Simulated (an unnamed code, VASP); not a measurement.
One calculation of MgCd3O4, two programs

INCAR

```
ALGO = Normal ; EDIFF = 1E-7
EDIFFG = -0.04 ; ENCUT = 600
GGA = PE ; IBRION = 2
ISIF = 3 ; ISMEAR = 0
LASPH = True ; LCHARG = False
LREAL = False ; LWAVE = False
NELM = 60 ; NSW = 90
PREC = Accurate ; SIGMA = 0.1
```

Contents of KPOINTS:

```
k-points
0
Gamma
  6 6 2
```

Contents of POSCAR:

```
MgCd3O4
1.0
    3.5378538500      0.0000000000      0.0000000000
    0.0000000000      3.5378538500      0.0000000000
    0.0000000000      0.0000000000     10.0065617800
Mg Cd O
1 3 4
Direct
    0.0000000000      0.0000000000      0.5000000000
    0.0000000000      0.0000000000      0.0000000000
    0.5000000000      0.5000000000      0.2500000000
    0.5000000000      0.5000000000      0.7500000000
    0.0000000000      0.0000000000      0.2500000000
    0.5000000000      0.5000000000      0.5000000000
    0.0000000000      0.0000000000      0.7500000000
    0.5000000000      0.5000000000      0.0000000000
```

Input for the unnamed code:

```yaml
crystal:
  lattice:
    - [3.53785385, 0.0, 0.0]
    - [0.0, 3.53785385, 0.0]
    - [0.0, 0.0, 10.00656178]
  atoms:
    - { symbol: Mg, position: [0.0, 0.0, 0.5] }
    - { symbol: Cd, position: [0.0, 0.0, 0.0] }
    - { symbol: Cd, position: [0.5, 0.5, 0.25] }
    - { symbol: Cd, position: [0.5, 0.5, 0.75] }
    - { symbol: O, position: [0.0, 0.0, 0.25] }
    - { symbol: O, position: [0.5, 0.5, 0.5] }
    - { symbol: O, position: [0.0, 0.0, 0.75] }
    - { symbol: O, position: [0.5, 0.5, 0.0] }
basis:
  ecutwfc: 420
kpoints:
  mp_grid: { grid: [6, 6, 2] }
hamiltonian:
  xc: pbe
scf:
  occupations: { method: gaussian, width: 0.1 }
  lower_state_search: "off"
output:
  forces: true
  stress: true
  eigenvalues: true
relax:
  adjacent_minimum: "off"
  f_tol: 0.04
  max_steps: 70
  cell: { stress_tol: 0.4 }
```

Alike in both runs: task relaxation of cell and atoms; functional PBE; k mesh 6 × 6 × 2; occupations gaussian, width 0.1 eV; no spin polarisation.

|  | VASP | unnamed code |
| --- | --- | --- |
| version | VASP 6.6.1 | unnamed code |
| potentials or method | VASP PAW PBE potentials, release 64 (Mg, Cd, O), cutoff 600 eV | scalar-relativistic, plane waves, PAW |
| valence electrons in the cell | 62 | 94 |

The unnamed code gave:

```
gap on the k mesh at the Fermi level, each at its own relaxed structure (eV) : none
relaxed volume (Å³/atom)                                                     : 12.77
relaxed cell length with the largest relative difference (Å)                 : 3.309
```

Task: What did VASP give for the same quantities?

Result: gap on the k mesh at the Fermi level, each at its own relaxed structure (eV): none; relaxed volume (Å³/atom): 12.84; relaxed cell length with the largest relative difference (Å): 3.319.

A gap of «none» marks a metal or a gap that the smearing closes. VASP's potentials hold 62 valence electrons a cell and the unnamed code's 94, so a difference there can come from the potentials and not from the codes.

Noted on VASP's run: the volume moved by over 15 %.

Run times:

|  | unnamed code | VASP |
| --- | --- | --- |
| wall time | 116 s | not given |
| run on | 1 thread | 1 core |
| processor | Intel Xeon at 2.5 GHz (Skylake/Cascade Lake) | Intel Xeon 6975P-C (Granite Rapids) |
| launch command | `dft run input.yaml --threads 1 --pin off --max-ram 2560MiB --backend cpu --events-out ev --progress --plain --runs-dir out` | `mpirun -np 1 vasp_std > vasp.out` |

Each run was timed once on a shared host, so it is rough. The unnamed code's time covers its whole relaxation, of 9 steps. The unnamed code was a development build. These times show the scale of the cost.
